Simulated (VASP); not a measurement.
# BaNb2Zn2P4S2 (an interface model) in VASP: notebook

The runs below take BaNb2Zn2P4S2 (an interface model) through single point, with PBE.

All numbers are computed with VASP 6.6.1; they aren't measurements. Logs are shortened: lines on timing, memory, paths and dates and some standing lists are left out, and cuts for length are marked.

### 1 The cell of the first run

The cell holds layers of an interface, 11 atoms: a = 6.720 Å, b = 3.698 Å, c = 8.588 Å, α = 89.48°, β = 87.20°, γ = 80.44°.

### 2 Single point, PBE

INCAR reads:

```
SYSTEM = BaNb2Zn2P4S2
PREC     = Accurate       ! precision mode
ENCUT    = 400            ! plane-wave cutoff, eV
EDIFF    = 1E-6           ! SCF threshold, eV
ISMEAR   = -1             ! smearing method
SIGMA    = 0.1            ! smearing width, eV
LREAL    = .False.        ! projectors in reciprocal space
LASPH    = .True.         ! aspherical terms in the spheres
NELM     = 120            ! most SCF steps
ALGO     = Normal         ! electronic algorithm
ISIF     = 2              ! what is computed and relaxed
LWAVE    = .False.        ! write WAVECAR
LCHARG   = .False.        ! write CHGCAR
GGA      = PE             ! functional
NBANDS   = 57             ! bands
GGA_COMPAT= .False.
```

KPOINTS reads:

```
regular mesh
0
Gamma
  2 4 2
  0 0 0
```

POSCAR reads:

```
BaNb2Zn2P4S2
1.0
   -6.7086850000     -0.3433740000     -0.1663010000
   -0.7997080000      3.6105250000     -0.0193240000
   -0.2062470000     -0.0117500000     -8.5852030000
Nb P S Ba Zn
2 4 2 1 2
Direct
    0.6983603955      0.9497726106      0.7165065942
    0.1215481926      0.7362420666      0.8224594424
    0.8340504709      0.3816014486      0.9014743747
    0.9663171294      0.3220546871      0.6542401048
    0.4993014530      0.4382741233      0.0940886849
    0.1802291661      0.0943901168      0.4551376030
    0.4101387397      0.0751773950      0.8986284645
    0.4138184605      0.5962907799      0.6360228003
    0.8493516944      0.7765618402      0.2772467562
    0.3909582407      0.4922967674      0.3931822126
    0.3058758733      0.0449518331      0.1424591692
```

Potentials or basis: VASP PAW PBE potentials, release 64 (Nb_sv, P, S, Ba_sv, Zn).

Run with:

```bash
> cat potpaw_PBE.64/Nb_sv/POTCAR potpaw_PBE.64/P/POTCAR potpaw_PBE.64/S/POTCAR potpaw_PBE.64/Ba_sv/POTCAR potpaw_PBE.64/Zn/POTCAR > POTCAR
> mpirun -np 1 vasp_std > vasp.out
```

OUTCAR:

```text
SYSTEM = BaNb2Zn2P4S2
   PREC = Accurate
   ENCUT = 400
   EDIFF = 1E-6
   ISMEAR = -1
   LREAL = .False.
   LASPH = .True.
   NELM = 120
   ISIF = 2
   GGA = PE

 ion  position               nearest neighbor table
   1  0.698  0.950  0.717-   7 2.41   4 2.48   3 2.56   8 2.61   3 2.69   4 2.73   8 2.90   2 3.01
                             9 3.89
   2  0.122  0.736  0.822-   8 2.46   4 2.50   3 2.57   7 2.59   4 2.68   3 2.87   1 3.01
   3  0.834  0.382  0.901-   4 2.26   1 2.56   2 2.57   1 2.69   5 2.71   2 2.87   9 3.57
   4  0.966  0.322  0.654-   6 2.25   3 2.26   1 2.48   2 2.50   2 2.68   1 2.73   9 3.69
   5  0.499  0.438  0.094-  11 2.13   7 2.32  11 2.43  10 2.64   3 2.71   9 3.31   9 3.52
   6  0.180  0.094  0.455-  10 2.25   4 2.25  10 2.48   8 2.74  11 2.77   9 3.14   9 3.47
   7  0.410  0.075  0.899-  11 2.18   5 2.32   1 2.41   2 2.59
   8  0.414  0.596  0.636-  10 2.14   2 2.46   1 2.61   6 2.74   1 2.90
   9  0.849  0.777  0.277-   6 3.14   5 3.31   6 3.47  10 3.51   5 3.52  11 3.52   3 3.57   4 3.69
                            10 3.80  10 3.81  11 3.85  11 3.88   1 3.89
  10  0.391  0.492  0.393-   8 2.14   6 2.25   6 2.48   5 2.64  11 2.86  11 2.97   9 3.51   9 3.80
                             9 3.81
  11  0.306  0.045  0.142-   5 2.13   7 2.18   5 2.43   6 2.77  10 2.86  10 2.97   9 3.52   9 3.85
                             9 3.88

  LATTYP: Found a triclinic cell.
 ALAT       =     6.7195249948
 B/A-ratio  =     0.5503484534
 C/A-ratio  =     1.2780201100
 COS(alpha) =     0.0090816343
 COS(beta)  =     0.0487895266
 COS(gamma) =     0.1661388946

  Lattice vectors:

 A1 = (  -6.7086850000,  -0.3433740000,  -0.1663010000)
 A2 = (  -0.7997080000,   3.6105250000,  -0.0193240000)
 A3 = (  -0.2062470000,  -0.0117500000,  -8.5852030000)

Analysis of symmetry for initial positions (statically):
=====================================================================
 Subroutine PRICEL returns:
 Original cell was already a primitive cell.

 Routine SETGRP: Setting up the symmetry group for a
 triclinic supercell.

 Subroutine GETGRP returns: Found  1 space group operations
 (whereof  1 operations were pure point group operations)
 out of a pool of  2 trial point group operations.

The static configuration has the point symmetry C_1 .

Analysis of symmetry for dynamics (positions and initial velocities):
=====================================================================
 Subroutine PRICEL returns:
 Original cell was already a primitive cell.

 Routine SETGRP: Setting up the symmetry group for a
 triclinic supercell.

 Subroutine GETGRP returns: Found  1 space group operations
[... 120 lines left out ...]
   NUPDOWN=      -1.0000    fix difference up-down
   EMIN   =  10.00;   EMAX   =-10.00  energy-range for DOS
   EFERMI =   0.00;   METHOD = LEGACY
   ISMEAR =    -1;   SIGMA  =   0.10  broadening in eV -4-tet -1-fermi 0-gaus
   EFERMI_NEDOS =   21; number of points for ismear=-14 and -15
   IALGO  =     38    algorithm
   IMIX   =      4    mixing-type and parameters
     AMIX     =   0.40;   BMIX     =  1.00
     AMIX_MAG =   1.60;   BMIX_MAG =  1.00
  volume/ion in A,a.u.               =      19.11       128.94
  Fermi-wavevector in a.u.,A,eV,Ry     =   1.243003  2.348936 21.021781  1.545057
  Thomas-Fermi vector in A             =   2.377333
   LORBIT       =      0    0 simple, 1 ext, 2 COOP (PROOUT), +10 PAW based schemes
   GGA     = PE    functional components
   LHFCALC =     F    Hartree Fock is set to
   AEXX    =    0.0000 exact exchange contribution
   IVDW    =     0    specifies the selected vdW correction
   LEPSILON=     F    determine dielectric tensor
   LRPA    =     F    only Hartree local field effects (RPA)
 non-spin polarized calculation
  energy-cutoff  :      400.00
  volume of cell :      210.18
 maximum number of plane-waves:      3850
 NGX is ok and might be reduce to    48
   NGX = 21   NGY = 13   NGZ = 27

 number of electron      92.0000031 magnetization

 Free energy of the ion-electron system (eV)
  ---------------------------------------------------
  ext. energy  EPLUGINS =         0.00000000
  ---------------------------------------------------
  free energy    TOTEN  =       -55.05310346 eV

  energy without entropy =      -54.80260572  energy(sigma->0) =      -54.92785459

 E-fermi :   6.7792     XC(G=0): -10.5798

 val. band max:        6.7187571785   @ k =   0.5000   0.0000   0.5000
 cond. band min:       6.7869107296   @ k =   0.0000  -0.0000   0.5000
 fundamental gap:      0.0681535511
 Fermi energy:         6.7791684612

 k-point     1 :       0.0000    0.0000    0.0000
  band No.  band energies     occupation
      1     -48.7350      2.00000
      2     -48.6000      2.00000
      3     -24.9612      2.00000
      4     -24.8383      2.00000
      5     -24.8265      2.00000
      6     -24.7526      2.00000
[... 709 lines left out ...]
     56       9.3988      0.00000
     57       9.9322      0.00000

------------------------ aborting loop because EDIFF is reached ----------------------------------------

  FORCE on cell =-STRESS in cart. coord.  units (eV):
  Direction    XX          YY          ZZ          XY          YZ          ZX
  --------------------------------------------------------------------------------------
  -------------------------------------------------------------------------------------
  Total        6.1739771      1.8008130     17.8432831     -7.6608305     -0.8470721     -3.6256998
  in kB       47.0630611     13.7272569    136.0159753    -58.3970630     -6.4570705    -27.6380246
  external PRESSURE =      65.6020977 kB  Pullay stress =       0.0000000 kB

 VOLUME and BASIS-vectors are now :
 -----------------------------------------------------------------------------
  energy-cutoff  :      400.00
  volume of cell :      210.18
      direct lattice vectors                 reciprocal lattice vectors
    -6.708685000 -0.343374000 -0.166301000    -0.147478489 -0.032646333  0.003587637
    -0.799708000  3.610525000 -0.019324000    -0.014016339  0.273863298 -0.000038096
    -0.206247000 -0.011750000 -8.585203000     0.002888304  0.000015956 -0.116548891

 POSITION                                       TOTAL-FORCE (eV/Angst)
 -----------------------------------------------------------------------------------
     -5.59240      3.18096     -6.28585         0.127771     -0.863270     -0.459332
     -1.57384      2.60682     -7.09542         0.645450      1.113285     -0.361324
     -6.08648      1.08080     -7.88542        -0.055962      0.003145     -1.327776
     -6.87520      0.82329     -5.78371        -0.587188     -0.056192      1.566677
     -3.71955      1.40985     -0.89927        -1.835010      1.160940     -1.816027
     -1.37846      0.27356     -3.93924         1.407326     -0.199162      1.665630
     -2.99695      0.12004     -7.78457         0.653007      1.073561      2.453570
     -3.38421      2.00336     -5.54073        -2.691633     -0.308532     -1.724003
     -6.37624      2.50889     -2.53647        -0.049978     -0.231998      0.406028
     -3.09760      1.63859     -3.45008        -0.180981      0.060576      2.099450
     -2.11735      0.05560     -1.27478         2.567199     -1.752352     -2.502893
 -----------------------------------------------------------------------------------
    total drift:                               -0.000178      0.000379      0.000293

  FREE ENERGIE OF THE ION-ELECTRON SYSTEM (eV)
  ---------------------------------------------------
  free  energy   TOTEN  =       -55.0531034565 eV

  energy  without entropy=      -54.8026057152  energy(sigma->0) =      -54.92785459
```

OSZICAR:

```text
N       E                     dE             d eps       ncg     rms          rms(c)
DAV:   1     0.837161733402E+03    0.83716E+03   -0.36688E+04  1368   0.140E+03
DAV:   2     0.672798476237E+02   -0.76988E+03   -0.74341E+03  1368   0.429E+02
DAV:   3    -0.501581863979E+02   -0.11744E+03   -0.11259E+03  2094   0.162E+02
DAV:   4    -0.587841029955E+02   -0.86259E+01   -0.84270E+01  1976   0.380E+01
DAV:   5    -0.594951511264E+02   -0.71105E+00   -0.70623E+00  2456   0.104E+01    0.218E+01
DAV:   6    -0.563361905719E+02    0.31590E+01   -0.34404E+01  2224   0.468E+01    0.136E+01
DAV:   7    -0.554192236928E+02    0.91697E+00   -0.15988E+01  2095   0.157E+01    0.105E+01
DAV:   8    -0.550746188912E+02    0.34460E+00   -0.30843E+00  1912   0.149E+01    0.390E+00
DAV:   9    -0.550760606351E+02   -0.14417E-02   -0.62195E-01  2360   0.719E+00    0.114E+00
DAV:  10    -0.550617417633E+02    0.14319E-01   -0.24589E-01  1960   0.235E+00    0.794E-01
DAV:  11    -0.550524025580E+02    0.93392E-02   -0.53718E-02  1911   0.122E+00    0.320E-01
DAV:  12    -0.550529321139E+02   -0.52956E-03   -0.75426E-03  1824   0.717E-01    0.159E-01
DAV:  13    -0.550530614479E+02   -0.12933E-03   -0.94930E-04  2135   0.317E-01    0.717E-02
DAV:  14    -0.550530857212E+02   -0.24273E-04   -0.15517E-04  1952   0.165E-01    0.331E-02
DAV:  15    -0.550531013401E+02   -0.15619E-04   -0.60217E-05  2040   0.692E-02    0.112E-02
DAV:  16    -0.550531031255E+02   -0.17854E-05   -0.90884E-06  1536   0.329E-02    0.504E-03
DAV:  17    -0.550531034565E+02   -0.33095E-06   -0.15239E-06  1064   0.115E-02
   1 F= -.55053103E+02 E0= -.54927855E+02  d E =-.250498E+00
```

Wall time 2.3 min (1 thread of Intel Xeon (Emerald Rapids), shared host); peak memory 0.3 GiB.

Results:

```
Free energy            : -55.0531 eV
Pressure               : 6.6 GPa
Largest force          : 3.991 eV/Å
Band gap on the k mesh : zero (bands 46 and 47 overlap by 0.13 eV)
```

Forces on the atoms (eV/Å):
```
Nb   0.128 -0.863 -0.459
Nb   0.645  1.113 -0.361
P   -0.056  0.003 -1.328
P   -0.587 -0.056  1.567
P   -1.835  1.161 -1.816
P    1.407 -0.199  1.666
S    0.653  1.074  2.454
S   -2.692 -0.309 -1.724
Ba  -0.050 -0.232  0.406
Zn  -0.181  0.061  2.099
Zn   2.567 -1.752 -2.503
```

Stress tensor (GPa, compression positive):
```
 4.71 -5.84 -2.76
-5.84  1.37 -0.65
-2.76 -0.65 13.60
```

Caveat: the k points lie up to 0.47 Å⁻¹ apart; spin-orbit coupling is left out, which moves the levels of the heavy elements.

### 3 Single point, PBE

INCAR reads:

```
PREC = Accurate ; ENCUT = 400
EDIFF = 1E-6 ; ISMEAR = -1
SIGMA = 0.1 ; LREAL = False
LASPH = True ; NELM = 120
ALGO = Normal ; ISIF = 2
LWAVE = False ; LCHARG = False
GGA = PE ; NBANDS = 57
GGA_COMPAT = False
```

KPOINTS reads:

```
regular mesh
0
Gamma
  2 4 2
```

POSCAR reads:

```
BaNb2Zn2P4S2
1.0
   -6.7086850000     -0.3433740000     -0.1663010000
   -0.7997080000      3.6105250000     -0.0193240000
   -0.2062470000     -0.0117500000     -8.5852030000
Nb P S Ba Zn
2 4 2 1 2
Direct
    0.6975974696      0.9494406703      0.7174844732
    0.1209382093      0.7363796530      0.8223923248
    0.8357706868      0.3830740787      0.9028607682
    0.9677296078      0.3181754400      0.6520165192
    0.5004782730      0.4399780710      0.0980083787
    0.1774246197      0.0940383482      0.4522388010
    0.4099659190      0.0775103525      0.8965470528
    0.4188562962      0.5986422880      0.6363051189
    0.8492962036      0.7763085717      0.2771294756
    0.3927654929      0.4934012729      0.3915891354
    0.3030373832      0.0428574247      0.1437995588
```

Potentials or basis: VASP PAW PBE potentials, release 64 (Nb_sv, P, S, Ba_sv, Zn).

Run with:

```bash
> cat potpaw_PBE.64/Nb_sv/POTCAR potpaw_PBE.64/P/POTCAR potpaw_PBE.64/S/POTCAR potpaw_PBE.64/Ba_sv/POTCAR potpaw_PBE.64/Zn/POTCAR > POTCAR
> mpirun -np 1 vasp_std > vasp.out
```

Run time: 2.2 min. Hardware: 1 thread of Intel Xeon (Emerald Rapids), shared host; peak memory 0.3 GiB.

Results (log left out):

| Item | Value |
| --- | --- |
| Free energy | -55.5119 eV |
| Pressure | 5.9 GPa |
| Largest force | 3.331 eV/Å |
| Band gap on the k mesh | zero (bands 46 and 47 overlap by 0.12 eV) |

Forces in eV/Å, atoms in the order of the input:
```
Nb  -0.077 -0.802 -0.473
Nb   0.449  1.062 -0.185
P   -0.043 -0.086 -1.164
P   -0.520  0.014  1.289
P   -1.595  0.955 -1.840
P    1.125 -0.053  1.604
S    0.897  1.078  1.923
S   -2.387 -0.408 -1.334
Ba   0.002 -0.236  0.423
Zn  -0.032 -0.006  1.767
Zn   2.179 -1.517 -2.012
```

Stress tensor (GPa, compression positive):
```
 4.40 -5.62 -2.29
-5.62  0.84 -0.58
-2.29 -0.58 12.34
```

Levels at points of the mesh, in eV from the Fermi level:
```
           k point  band 42  band 43  band 44  band 45  band 46  band 47  band 48  band 49  band 50  band 51
(0.00, 0.00, 0.00)    -1.78    -1.17    -0.74    -0.57    -0.10     0.18     0.56     0.58     0.96     1.22
(0.50, 0.00, 0.00)    -1.42    -0.82    -0.42    -0.38    -0.10    -0.09     0.36     0.53     0.92     1.07
(0.00, 0.50, 0.00)    -1.89    -1.50    -0.94    -0.61     0.00     0.11     0.44     1.08     1.27     1.41
(0.50, 0.50, 0.00)    -1.96    -1.30    -0.93    -0.57    -0.13     0.20     0.69     0.89     1.03     1.55
(0.00, 0.00, 0.50)    -1.76    -1.32    -1.04    -0.29     0.03     0.25     0.42     0.70     1.13     1.29
(0.50, 0.00, 0.50)    -1.51    -1.21    -0.71    -0.47    -0.32    -0.06     0.12     0.24     0.62     1.13
(0.00, 0.50, 0.50)    -1.76    -1.20    -0.67    -0.23     0.02     0.38     0.53     1.06     1.28     1.39
(0.50, 0.50, 0.50)    -1.29    -1.01    -0.66    -0.51     0.01     0.14     0.65     0.89     1.44     1.60
```

Caveat: the k points lie up to 0.47 Å⁻¹ apart; spin-orbit coupling is left out, which moves the levels of the heavy elements.

### 4 Single point, PBE

INCAR reads:

```
ALGO = Normal ; EDIFF = 1E-6
ENCUT = 400 ; GGA = PE
GGA_COMPAT = F ; ISIF = 2
ISMEAR = -1 ; LASPH = T
LCHARG = F ; LREAL = F
LWAVE = F ; NBANDS = 57
NELM = 120 ; PREC = Accurate
SIGMA = 0.1
```

KPOINTS reads:

```
k-points
0
Gamma
  2 4 2
```

POSCAR reads:

```
BaNb2Zn2P4S2
1.0
   -6.7086850000     -0.3433740000     -0.1663010000
   -0.7997080000      3.6105250000     -0.0193240000
   -0.2062470000     -0.0117500000     -8.5852030000
Nb P S Ba Zn
2 4 2 1 2
Direct
    0.6969242053      0.9485510456      0.7186052569
    0.1200708106      0.7372535037      0.8223839806
    0.8375103485      0.3843787401      0.9053423031
    0.9697615762      0.3143922220      0.6486013627
    0.5032080530      0.4438902689      0.1036043367
    0.1733816980      0.0934238158      0.4478515101
    0.4085612467      0.0819426799      0.8928327491
    0.4265966001      0.6003740557      0.6376473486
    0.8492582041      0.7759414748      0.2769282472
    0.3946115051      0.4945062135      0.3892524002
    0.2991890017      0.0391354038      0.1460110282
```

Run with:

```bash
> cat potpaw_PBE.64/Nb_sv/POTCAR potpaw_PBE.64/P/POTCAR potpaw_PBE.64/S/POTCAR potpaw_PBE.64/Ba_sv/POTCAR potpaw_PBE.64/Zn/POTCAR > POTCAR
> mpirun -np 1 vasp_std > vasp.out
```

Run time: 2.1 min. Hardware: 1 thread of Intel Xeon (Emerald Rapids), shared host; peak memory 0.3 GiB.

Results (log left out):

* Free energy: -56.1253 eV
* Pressure: 5.0 GPa
* Largest force: 2.346 eV/Å
* Band gap on the k mesh: zero (bands 46 and 47 overlap by 0.13 eV)

Forces in eV/Å, atoms in the order of the input:
```
Nb  -0.387 -0.656 -0.522
Nb   0.170  0.969  0.059
P   -0.039 -0.190 -0.925
P   -0.395  0.076  0.878
P   -1.211  0.619 -1.811
P    0.714  0.100  1.477
S    1.243  1.074  1.152
S   -1.869 -0.572 -0.658
Ba   0.090 -0.239  0.444
Zn   0.114 -0.052  1.234
Zn   1.570 -1.127 -1.329
```

Stress tensor (GPa, compression positive):
```
 4.07 -5.33 -1.57
-5.33  0.11 -0.53
-1.57 -0.53 10.68
```

Levels at points of the mesh, in eV from the Fermi level:
| k point | band 44 | band 45 | band 46 | band 47 | band 48 | band 49 |
| --- | --- | --- | --- | --- | --- | --- |
| (0.00, 0.00, 0.00) | -0.69 | -0.58 | -0.08 | 0.18 | 0.59 | 0.62 |
| (0.50, 0.00, 0.00) | -0.49 | -0.38 | -0.10 | -0.02 | 0.37 | 0.57 |
| (0.00, 0.50, 0.00) | -0.98 | -0.60 | -0.01 | 0.14 | 0.40 | 1.09 |
| (0.50, 0.50, 0.00) | -1.00 | -0.65 | -0.17 | 0.25 | 0.72 | 0.94 |
| (0.00, 0.00, 0.50) | -0.96 | -0.34 | 0.06 | 0.24 | 0.48 | 0.74 |
| (0.50, 0.00, 0.50) | -0.67 | -0.53 | -0.26 | -0.07 | 0.12 | 0.25 |
| (0.00, 0.50, 0.50) | -0.72 | -0.26 | 0.01 | 0.44 | 0.54 | 1.08 |
| (0.50, 0.50, 0.50) | -0.68 | -0.48 | 0.00 | 0.13 | 0.69 | 0.91 |

Caveat: the k points lie up to 0.47 Å⁻¹ apart; spin-orbit coupling is left out, which moves the levels of the heavy elements.

### 5 Overview

```csv
cell,gap on the mesh (eV),pressure (GPa),largest force (eV/Å)
"as given, atomic positions A",none,6.6,3.99
"as given, atomic positions B",none,5.9,3.33
"as given, atomic positions C",none,5.0,2.35
```

Alike in all rows: task single point; level PBE; potentials or basis VASP PAW PBE potentials, release 64 (Nb_sv, P, S, Ba_sv, Zn); no spin polarisation; k mesh 2 × 4 × 2; cutoff (eV) 400; smearing fermi-dirac 0.1 eV.

Caveats: all runs use coarse meshes; spin-orbit coupling is left out, which moves the levels of the heavy elements.

Absolute energies hang on the potentials; compare differences alone.

The gap in the log of VASP goes by the Fermi energy; the results here count the filled bands.